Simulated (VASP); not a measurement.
# Cd (P6_3/mmc) in VASP: relaxation of cell and atoms with LDA

Aim: the relaxation of cell and atoms of Cd with LDA.

All numbers are computed with VASP 6.6.1; they aren't measurements. Logs are shortened: lines on timing, memory, paths and dates and some standing lists are left out, and cuts for length are marked.

## (1) The cell of the first run

It takes space group P6_3/mmc (No. 194, hexagonal). The conventional cell has a = 2.979 Å, b = 2.979 Å, c = 5.618 Å, α = 90.00°, β = 90.00°, γ = 120.00°. Cd (site symmetry -6m2) has 12 Cd at 2.98 to 3.29 Å within 3.9 Å.

## (2) Relaxation of cell and atoms, LDA

File INCAR:

```
  ALGO = Normal
  EDIFF = 1E-7
  EDIFFG = -0.01
  ENCUT = 500
  GGA_COMPAT = F
  IBRION = 2
  ISIF = 3
  ISMEAR = -1
  LASPH = T
  LCHARG = F
  LREAL = F
  LWAVE = F
  NELM = 120
  NELMIN = 4
  NSW = 80
  PREC = Accurate
  SIGMA = 0.1
```

File KPOINTS:

```
k-points
0
Gamma
  9 9 4
```

File POSCAR:

```
Cd
1.0
    2.9788700000      0.0000000000      0.0000000000
   -1.4894350000      2.5797770000      0.0000000000
    0.0000000000      0.0000000000      5.6176500000
Cd
2
Direct
    0.3333333333      0.6666666667      0.2500000000
    0.6666666667      0.3333333333      0.7500000000
```

Potentials or basis: VASP PAW LDA potentials, release 64 (Cd).

The run is started by

```
$ cat potpaw_LDA.64/Cd/POTCAR > POTCAR
$ mpirun -np 1 vasp_std > vasp.out
```

OUTCAR:

```text
EDIFF = 1E-7
   EDIFFG = -0.01
   ENCUT = 500
   IBRION = 2
   ISIF = 3
   ISMEAR = -1
   LASPH = T
   LREAL = F
   NELM = 120
   NELMIN = 4
   NSW = 80
   PREC = Accurate

 ion  position               nearest neighbor table
   1  0.333  0.667  0.250-   2 3.29   2 3.29   2 3.29   2 3.29   2 3.29   2 3.29
   2  0.667  0.333  0.750-   1 3.29   1 3.29   1 3.29   1 3.29   1 3.29   1 3.29

  LATTYP: Found a hexagonal cell.
 ALAT       =     2.9788700000
 C/A-ratio  =     1.8858325472

  Lattice vectors:

 A1 = (   2.9788700000,   0.0000000000,   0.0000000000)
 A2 = (  -1.4894350000,   2.5797770000,   0.0000000000)
 A3 = (   0.0000000000,   0.0000000000,   5.6176500000)

Analysis of symmetry for initial positions (statically):
=====================================================================
 Subroutine PRICEL returns:
 Original cell was already a primitive cell.

 Routine SETGRP: Setting up the symmetry group for a
 hexagonal supercell.

 Subroutine GETGRP returns: Found 24 space group operations
 (whereof 12 operations were pure point group operations)
 out of a pool of 24 trial point group operations.

The static configuration has the point symmetry D_3d.
 The point group associated with its full space group is D_6h.

Analysis of symmetry for dynamics (positions and initial velocities):
=====================================================================
 Subroutine PRICEL returns:
 Original cell was already a primitive cell.

 Routine SETGRP: Setting up the symmetry group for a
 hexagonal supercell.

 Subroutine GETGRP returns: Found 24 space group operations
 (whereof 12 operations were pure point group operations)
 out of a pool of 24 trial point group operations.

The dynamic configuration has the point symmetry D_3d.
 The point group associated with its full space group is D_6h.

 Subroutine INISYM returns: Found 24 space group operations
 (whereof 12 operations are pure point group operations),
 and found     1 'primitive' translations

----------------------------------------------------------------------------------------

                                     Primitive cell

  volume of cell :      43.1706

  direct lattice vectors                    reciprocal lattice vectors
     2.978870000  0.000000000  0.000000000     0.335697765  0.193815202  0.000000000
    -1.489435000  2.579777000  0.000000000     0.000000000  0.387630404  0.000000000
     0.000000000  0.000000000  5.617650000     0.000000000  0.000000000  0.178010378

  length of vectors
     2.978870000  2.978869918  5.617650000     0.387630393  0.387630404  0.178010378

  position of ions in fractional coordinates (direct lattice)
     0.333333333  0.666666667  0.250000000
     0.666666667  0.333333333  0.750000000

  ion indices of the primitive-cell ions
   primitive index   ion index
                 1           1
                 2           2

----------------------------------------------------------------------------------------

 KPOINTS: k-points

Automatic generation of k-mesh.
 Grid dimensions read from file:
 generate k-points for:    9    9    4

 Generating k-lattice:

  Cartesian coordinates                     Fractional coordinates (reciprocal lattice)
     0.037299752  0.021535022  0.000000000     0.111111111  0.000000000  0.000000000
     0.000000000  0.043070045  0.000000000     0.000000000  0.111111111  0.000000000
     0.000000000  0.000000000  0.044502595     0.000000000  0.000000000  0.250000000

  Length of vectors
     0.043070044  0.043070045  0.044502595

  Shift w.r.t. Gamma in fractional coordinates (k-lattice)
     0.000000000  0.000000000  0.000000000

 Subroutine IBZKPT returns following result:
 ===========================================

 Found     36 irreducible k-points:

 Following reciprocal coordinates:
            Coordinates               Weight
  0.000000  0.000000  0.000000      1.000000
  0.111111  0.000000  0.000000      6.000000
  0.222222  0.000000  0.000000      6.000000
  0.333333  0.000000  0.000000      6.000000
  0.444444  0.000000  0.000000      6.000000
  0.111111  0.111111  0.000000      6.000000
[... 16 lines left out ...]
  0.333333  0.222222  0.250000     24.000000
  0.333333  0.333333  0.250000      4.000000
 [... further k-points ...]
   k-points           NKPTS =     36   k-points in BZ     NKDIM =     36   number of bands    NBANDS=     16
   number of dos      NEDOS =    301   number of ions     NIONS =      2
   total plane-waves  NPLWV =  24192
   dimension x,y,z NGX =    24 NGY =   24 NGZ =   42
   dimension x,y,z NGXF=    48 NGYF=   48 NGZF=   84
   ions per type =               2
   NGX,Y,Z   is equivalent  to a cutoff of  13.39, 13.39, 12.43 a.u.
   NGXF,Y,Z  is equivalent  to a cutoff of  26.79, 26.79, 24.86 a.u.
 SYSTEM =  unknown system
   PREC   = accura    normal or accurate (medium, high low for compatibility)
   ISTART =      0    job   : 0-new  1-cont  2-samecut
   ICHARG =      2    charge: 1-file 2-atom 10-const
   ISPIN  =      1    spin polarized calculation?
   LNONCOLLINEAR =      F non collinear calculations
   LSORBIT =      F    spin-orbit coupling
   LASPH  =      T    aspherical Exc in radial PAW
   ENCUT  =  500.0 eV  36.75 Ry    6.06 a.u.   5.43  5.43 10.24*2*pi/ulx,y,z
   NELM   =    120;   NELMIN=  4; NELMDL= -5     # of ELM steps
   EDIFF  = 0.1E-06   stopping-criterion for ELM
   LREAL  =      F    real-space projection
   EDIFFG = -.1E-01   stopping-criterion for IOM
   NSW    =     80    number of steps for IOM
   IBRION =      2    ionic relax: 0-MD 1-quasi-New 2-CG
   NFREE  =      1    steps in history (QN), initial steepest desc. (CG)
   ISIF   =      3    stress and relaxation
   ISYM   =      2    0-nonsym 1-usesym 2-fastsym
   POTIM  = 0.5000    time-step for ionic-motion
   TEBEG  =    0.0;   TEEND  =   0.0 temperature during run
   PSTRESS=    0.0 pullay stress
   NELECT =      24.0000    total number of electrons
   NUPDOWN=      -1.0000    fix difference up-down
   EMIN   =  10.00;   EMAX   =-10.00  energy-range for DOS
   EFERMI =   0.00;   METHOD = LEGACY
   ISMEAR =    -1;   SIGMA  =   0.10  broadening in eV -4-tet -1-fermi 0-gaus
   EFERMI_NEDOS =   21; number of points for ismear=-14 and -15
   IALGO  =     38    algorithm
   IMIX   =      4    mixing-type and parameters
     AMIX     =   0.40;   BMIX     =  1.00
     AMIX_MAG =   1.60;   BMIX_MAG =  1.00
  volume/ion in A,a.u.               =      21.59       145.66
  Fermi-wavevector in a.u.,A,eV,Ry     =   1.346116  2.543790 24.654137  1.812028
  Thomas-Fermi vector in A             =   2.473974
   LORBIT       =      0    0 simple, 1 ext, 2 COOP (PROOUT), +10 PAW based schemes
   GGA     = CA    functional components
   LHFCALC =     F    Hartree Fock is set to
   AEXX    =    0.0000 exact exchange contribution
   IVDW    =     0    specifies the selected vdW correction
   LEPSILON=     F    determine dielectric tensor
   LRPA    =     F    only Hartree local field effects (RPA)
 conjugate gradient relaxation of ions
 non-spin polarized calculation
  energy-cutoff  :      500.00
  volume of cell :       43.17
 maximum number of plane-waves:      1130
 NGX is ok and might be reduce to    24

--------------------------------------- Ionic step        1  -------------------------------------------

 number of electron      23.9999993 magnetization

 Free energy of the ion-electron system (eV)
  ---------------------------------------------------
  ext. energy  EPLUGINS =         0.00000000
  ---------------------------------------------------
  free energy    TOTEN  =        -2.98914402 eV

  energy without entropy =       -2.95527123  energy(sigma->0) =       -2.97220762

------------------------ aborting loop because EDIFF is reached ----------------------------------------

  FORCE on cell =-STRESS in cart. coord.  units (eV):
  Direction    XX          YY          ZZ          XY          YZ          ZX
  --------------------------------------------------------------------------------------
  -------------------------------------------------------------------------------------
  Total       -1.0957962     -1.0957962     -0.5876543      0.0000000      0.0000000      0.0000000
  in kB      -40.6679233    -40.6679203    -21.8094205      0.0000000      0.0000000      0.0000000
  external PRESSURE =     -34.3817547 kB  Pullay stress =       0.0000000 kB
[... 89 lines left out ...]
  FREE ENERGIE OF THE ION-ELECTRON SYSTEM (eV)
  ---------------------------------------------------
  free  energy   TOTEN  =        -3.0209724699 eV

  energy  without entropy=       -2.9912641860  energy(sigma->0) =       -3.00611833

[... ionic steps 4 to 8 ...]

--------------------------------------- Ionic step        9  -------------------------------------------

 number of electron      23.9999995 magnetization

------------------------ aborting loop because EDIFF is reached ----------------------------------------

  FORCE on cell =-STRESS in cart. coord.  units (eV):
  Direction    XX          YY          ZZ          XY          YZ          ZX
  --------------------------------------------------------------------------------------
  -------------------------------------------------------------------------------------
  Total        0.2073599      0.2073599     -0.0007581     -0.0000000      0.0000000     -0.0000000
  in kB        8.0440058      8.0440053     -0.0294094     -0.0000000      0.0000000     -0.0000000
  external PRESSURE =       5.3528672 kB  Pullay stress =       0.0000000 kB
[... 57 lines left out ...]
  energy  without entropy=       -3.0259380685  energy(sigma->0) =       -3.03263194

--------------------------------------- Ionic step       11  -------------------------------------------

 number of electron      23.9999992 magnetization

 Free energy of the ion-electron system (eV)
  ---------------------------------------------------
  ext. energy  EPLUGINS =         0.00000000
  ---------------------------------------------------
  free energy    TOTEN  =        -3.03954012 eV

  energy without entropy =       -3.02597591  energy(sigma->0) =       -3.03275801

 E-fermi :   3.1928     XC(G=0): -11.5603

 val. band max:        2.7088707927   @ k =   0.1111   0.0000   0.2500
 cond. band min:       3.3345734766   @ k =   0.3333   0.2222   0.2500
 fundamental gap:      0.6257026840
 Fermi energy:         3.1927660055

 k-point     1 :       0.0000    0.0000    0.0000
  band No.  band energies     occupation
      1      -7.1632      2.00000
      2      -6.9825      2.00000
      3      -6.3689      2.00000
      4      -6.3689      2.00000
      5      -6.3298      2.00000
      6      -6.3298      2.00000
[... 8 lines left out ...]
     15      16.7121      0.00000
     16      18.3866      0.00000
[... 420 lines left out ...]
  band No.  band energies     occupation
      1      -6.5028      2.00000
      2      -6.3952      2.00000
      3      -6.3952      2.00000
      4      -6.2395      2.00000
      5      -6.1747      2.00000
      6      -6.1747      2.00000
[... 8 lines left out ...]
     15       6.2105      0.00000
     16       6.4511      0.00000

 [... further k-points ...]

------------------------ aborting loop because EDIFF is reached ----------------------------------------

  FORCE on cell =-STRESS in cart. coord.  units (eV):
  Direction    XX          YY          ZZ          XY          YZ          ZX
  --------------------------------------------------------------------------------------
  -------------------------------------------------------------------------------------
  Total       -0.0022856     -0.0022856      0.0102936      0.0000000     -0.0000000      0.0000000
  in kB       -0.0882729     -0.0882729      0.3975499      0.0000000     -0.0000000      0.0000000
  external PRESSURE =       0.0736681 kB  Pullay stress =       0.0000000 kB
[... 17 lines left out ...]
  FREE ENERGIE OF THE ION-ELECTRON SYSTEM (eV)
  ---------------------------------------------------
  free  energy   TOTEN  =        -3.0395401178 eV

  energy  without entropy=       -3.0259759099  energy(sigma->0) =       -3.03275801

 reached required accuracy - stopping structural energy minimisation
```

It took 82 s on 1 thread of Intel Xeon (Emerald Rapids), shared host; peak memory 0.16 GiB.

What came out:

```yaml
Free_energy: -3.0395 eV
Relaxed_volume: 20.74 Å³/atom
Relaxed_cell: a = 2.872 Å, b = 2.872 Å, c = 5.807 Å, α = 90.00°, β = 90.00°, γ = 120.00°
Space_group_after_relaxing_to_0.1_Å: P6_3/mmc (No. 194)
Energy_gained_by_relaxing: 25.2 meV/atom
Ionic_steps: 11
Pressure_after_relaxing: 0.0 GPa
Band_gap_on_the_k_mesh: zero (bands 12 and 13 overlap by 4.83 eV)
```

Step by step:
| step | energy change (eV) | largest force (eV/Å) | pressure (GPa) | volume (Å³) |
| --- | --- | --- | --- | --- |
| 1 | 0.0000 | 0.0000 | -3.44 | 43.17 |
| 2 | -0.0314 | 0.0000 | 0.72 | 40.34 |
| 3 | -0.0318 | 0.0000 | 0.21 | 40.61 |
| 4 | -0.0357 | 0.0000 | 0.37 | 40.63 |
| 5 | -0.0467 | 0.0000 | 1.06 | 40.67 |
| 6 | -0.0464 | 0.0000 | 1.54 | 40.67 |
| 7 | -0.0472 | 0.0000 | 1.31 | 40.67 |
| 8 | -0.0488 | 0.0000 | 0.96 | 40.94 |
| 9 | -0.0497 | 0.0000 | 0.54 | 41.30 |
| 10 | -0.0502 | 0.0000 | 0.30 | 41.38 |
| 11 | -0.0504 | 0.0000 | 0.01 | 41.48 |

Final structure:
```yaml
crystal:
  lattice:
    - [2.87211, 0.00000, 0.00000]
    - [-1.43606, 2.48732, 0.00000]
    - [0.00000, 0.00000, 5.80700]
  atoms:
    - { symbol: Cd, position: [0.33333, 0.66667, 0.25000] }
    - { symbol: Cd, position: [0.66667, 0.33333, 0.75000] }
```

LDA usually gives volumes a few per cent too small. Zero-point motion and thermal expansion aren't in these numbers.

The gap in the log of VASP goes by the Fermi energy; the results here count the filled bands.